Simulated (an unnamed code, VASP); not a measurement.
Ta2F: VASP beside the unnamed code

The input INCAR:

```
  ALGO = Normal
  EDIFF = 1E-6
  ENCUT = 520
  GGA = PE
  ISIF = 2
  ISMEAR = 0
  LASPH = True
  LCHARG = False
  LREAL = False
  LWAVE = False
  NBANDS = 70
  NELM = 60
  PREC = Accurate
  SIGMA = 0.2
```

The input KPOINTS:

```
k-points
0
Gamma
  6 4 2
```

The input POSCAR:

```
Ta2F
1.0
    3.2422795212      0.0000000000      0.0000000000
    0.0000000000      6.4845590424      0.0000000000
    0.0000000000      0.0000000000     11.4106459641
Ta F
8 4
Direct
    0.5000000000      0.0000000000      0.7762423577
    0.5000000000      0.5000000000      0.7762423577
    0.0000000000      0.2500000000      0.9266800275
    0.0000000000      0.7500000000      0.9266800275
    0.0000000000      0.2500000000      0.2237576423
    0.0000000000      0.7500000000      0.2237576423
    0.5000000000      0.0000000000      0.0733199725
    0.5000000000      0.5000000000      0.0733199725
    0.0000000000      0.2500000000      0.3876735609
    0.0000000000      0.7500000000      0.3876735609
    0.5000000000      0.0000000000      0.6123264391
    0.5000000000      0.5000000000      0.6123264391
```

Input for the unnamed code:

```yaml
crystal:
  lattice:
    - [3.2422795212, 0.0, 0.0]
    - [0.0, 6.4845590424, 0.0]
    - [0.0, 0.0, 11.4106459641]
  atoms:
    - { symbol: Ta, position: [0.5, 0.0, 0.7762423577] }
    - { symbol: Ta, position: [0.5, 0.5, 0.7762423577] }
    - { symbol: Ta, position: [0.0, 0.25, 0.9266800275] }
    - { symbol: Ta, position: [0.0, 0.75, 0.9266800275] }
    - { symbol: Ta, position: [0.0, 0.25, 0.2237576423] }
    - { symbol: Ta, position: [0.0, 0.75, 0.2237576423] }
    - { symbol: Ta, position: [0.5, 0.0, 0.0733199725] }
    - { symbol: Ta, position: [0.5, 0.5, 0.0733199725] }
    - { symbol: F, position: [0.0, 0.25, 0.3876735609] }
    - { symbol: F, position: [0.0, 0.75, 0.3876735609] }
    - { symbol: F, position: [0.5, 0.0, 0.6123264391] }
    - { symbol: F, position: [0.5, 0.5, 0.6123264391] }
basis:
  ecutwfc: 420
kpoints:
  mp_grid: { grid: [6, 4, 2] }
hamiltonian:
  xc: pbe
scf:
  occupations: { method: gaussian, width: 0.2 }
  lower_state_search: "off"
output:
  forces: true
  stress: true
  eigenvalues: true
```

Alike in both runs: task single point; functional PBE; k mesh 6 × 4 × 2; occupations gaussian, width 0.2 eV; no spin polarisation.

|  | VASP | unnamed code |
| --- | --- | --- |
| version | VASP 6.6.1 | unnamed code |
| potentials or method | VASP PAW PBE potentials, release 64 (Ta_pv, F) | scalar-relativistic, plane waves, PAW |
| plane-wave cutoff (eV) | 520 | 420 |
| valence electrons in the cell | 116 | 132 |

The unnamed code gave:

| Item | Value |
| --- | --- |
| gap on the k mesh at the Fermi level (eV) | none |
| pressure (GPa) | 0.1 |
| traceless stress, the component that is largest in VASP (GPa) | 0.44 |
| rms of the force components (eV/Å) | 0.049 |

Question: Which values does VASP return?

Answer: gap on the k mesh at the Fermi level (eV): none; pressure (GPa): 0.4; traceless stress, the component that is largest in VASP (GPa): 1.15; rms of the force components (eV/Å): 0.108.

Atom by atom the forces differ by 0.102 eV/Å (rms over components). A gap of «none» marks a metal or a gap that the smearing closes. The functional is the same, so the differences come from potentials, cutoffs and numerics. VASP's potentials hold 116 valence electrons a cell and the unnamed code's 132, so a difference there can come from the potentials and not from the codes.

Spin-orbit coupling is off throughout.

How long it took:

- unnamed code: 11 s of wall time on 1 thread of an Intel Xeon 6975P-C (Granite Rapids), started by `dft run input.yaml --threads 1 --pin off --max-ram 2560MiB --backend cpu --events-out ev --progress --plain --runs-dir out`.

Each run was timed once on a shared host, so it is rough. A run may also have computed things that aren't shown. The unnamed code was a development build. These times show the scale of the cost.
